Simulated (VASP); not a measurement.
The system is Nb.

```xyz
1
Lattice="-1.6640 1.6640 1.6640 1.6640 -1.6640 1.6640 1.6640 1.6640 -1.6640" Properties=species:S:1:pos:R:3 pbc="T T T"
Nb    0.0000    0.0000    0.0000
```

Base run:

```yaml
Program: VASP 6.6.1
Functional: PBE
Potentials_or_basis: VASP PAW PBE potentials, release 64 (Nb_sv)
Cutoff: 500 eV
k_mesh: 14 × 14 × 14
Occupations: gaussian, width 0.1 eV
Spin: no spin polarisation
```

Its results: band gap on the k mesh zero (an odd number of electrons rules out a gap without spin polarisation); pressure -2.7 GPa.

Problem. The run is repeated on the same cell with these changes: k mesh from 14 × 14 × 14 to 6 × 6 × 6. What comes out?

Solution. Band gap on the k mesh zero (an odd number of electrons rules out a gap without spin polarisation); pressure -5.7 GPa.

Caveats: some runs use coarse meshes.

Cost: of two timed runs behind this (PBE single point), the shorter took 8.2 s of wall time and the longer 22 s, on one MPI rank of Intel Xeon (Emerald Rapids) or Intel Xeon 8481C. The hosts were shared with other jobs, which can slow a run.
